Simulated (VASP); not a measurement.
SrCl2:

```xyz
3
Lattice="0.0000 3.4977 3.4977 3.4977 0.0000 3.4977 3.4977 3.4977 0.0000" Properties=species:S:1:pos:R:3 pbc="T T T"
Sr    0.0000    0.0000    0.0000
Cl    1.7489    1.7489    1.7489
Cl    5.2466    5.2466    5.2466
```

Program: VASP 6.6.1. Alike in all runs: task single point; potentials or basis VASP PAW PBE potentials, release 64 (Sr_sv, Cl); no spin polarisation; cell as given; smearing gaussian 0.01 eV.

Q: Order these runs on this cell by their band gap on the k mesh, lowest first.
A. level PBEsol; k mesh 4 × 4 × 4; cutoff (eV) 500
B. level r2SCAN; k mesh 2 × 2 × 2; cutoff (eV) 550
C. level PBE; k mesh 4 × 4 × 4; cutoff (eV) 500

A: A (5.10 eV), C (5.31 eV), B (5.93 eV).

Caveats: some runs use coarse meshes; the structure was generated, so it needn't be the stable form of SrCl2.

A k mesh can miss the band edges.

Time and hardware: 3 timed runs behind this (inputs of 3 atoms) took 24 to 87 s of wall time each, on one MPI rank of Intel Xeon 8259CL. The hosts were shared, so the times are rough.
